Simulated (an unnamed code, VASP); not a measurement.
Be7S: VASP beside the unnamed code

```
Be S
1.0
     4.48282    0.00000    0.00000
    -2.24141    3.88223    0.00000
     0.00000    0.00000    4.60923
Be S
7 1
Direct
  0.50000 0.00000 0.50000
  0.00000 0.50000 0.50000
  0.50000 0.50000 0.50000
  0.33333 0.66667 0.66629
  0.66667 0.33333 0.66629
  0.66667 0.33333 0.33371
  0.33333 0.66667 0.33371
  0.00000 0.00000 0.50000
```

Alike in both runs: task relaxation of cell and atoms; functional PBE; k mesh 4 × 4 × 4; occupations gaussian, width 0.2 eV; no spin polarisation.

```csv
,VASP,unnamed code
version,VASP 6.6.1,unnamed code
potentials or method,"VASP PAW PBE potentials, release 64 (Be, S)","scalar-relativistic, plane waves, PAW"
plane-wave cutoff (eV),600,420
valence electrons in the cell,20,20
```

The unnamed code gave:

| Item | Value |
| --- | --- |
| gap on the k mesh at the Fermi level, each at its own relaxed structure (eV) | none |
| relaxed volume (Å³/atom) | 11.84 |
| relaxed length of the cell vector where the two differ most in proportion (Å) | 5.822 |

Question: Estimate VASP's values.

Answer: gap on the k mesh at the Fermi level, each at its own relaxed structure (eV): none; relaxed volume (Å³/atom): 11.82; relaxed length of the cell vector where the two differ most in proportion (Å): 5.813.

A gap of «none» marks a metal or a gap that the smearing closes.

The k mesh is coarse, so the values compare programs but aren't converged. Noted on VASP's run: the volume moved by over 15 %.

Run times:

- unnamed code: 18 s of wall time on 1 thread of an AMD EPYC 7R43 (Zen 3), started by `dft run input.yaml --threads 1 --pin off --max-ram 2560MiB --backend cpu --events-out ev --progress --plain --runs-dir out`.

Each run was timed once on a shared host, so it is rough. The unnamed code's time covers its whole relaxation, of 13 steps. The unnamed code was a development build. These times show the scale of the cost.
